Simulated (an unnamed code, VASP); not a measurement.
# C: VASP beside the unnamed code

```xyz
4
Lattice="1.2045 -2.0863 0.0000 1.2045 2.0863 0.0000 0.0000 0.0000 8.7070" Properties=species:S:1:pos:R:3 pbc="T T T"
C     1.2045    1.7386    6.5329
C     1.2045   -0.3477    2.1741
C     1.2045   -1.7386    2.1741
C     1.2045    0.3477    6.5329
```

Change from the starting cell: normal strain along x -0.0233, normal strain along y -0.0233.

Alike in both runs: task single point; functional PBE; k mesh 18 × 18 × 6; occupations gaussian, width 0.15 eV; no spin polarisation.

|  | VASP | unnamed code |
| --- | --- | --- |
| version | VASP 6.6.1 | unnamed code |
| potentials or method | VASP PAW PBE potentials, release 64 (C) | scalar-relativistic, plane waves, PAW |
| plane-wave cutoff (eV) | 520 | 520 |
| valence electrons in the cell | 16 | 16 |

|  | VASP | unnamed code | unnamed code less VASP |
| --- | --- | --- | --- |
| gap on the k mesh at the Fermi level (eV) | none | none | - |
| pressure (GPa) | 17.0 | 16.6 | -0.36 |
| traceless stress, the component that is largest in VASP (GPa) | -17.03 | -16.60 | +0.432 |

A gap of «none» marks a metal or a gap that the smearing closes. With one functional, cell and mesh, what is left measures potentials, basis and numerics.

Cost of the runs:

|  | VASP | unnamed code |
| --- | --- | --- |
| wall time | not given | 12 s |
| run on | 1 core | 2 threads |
| processor | virtual AMD Turin | Arm Neoverse V1 |
| launch command | `mpirun -np 1 vasp_std > vasp.out` | `dft run input.yaml --threads 2 --pin off --max-ram 4096MiB --backend cpu --events-out ev --progress --plain --runs-dir out` |

Each time is that of a single run on a host shared with other jobs, which can slow it. A time includes anything else that the run computed. The unnamed code was a development build. These times show the scale of the cost.
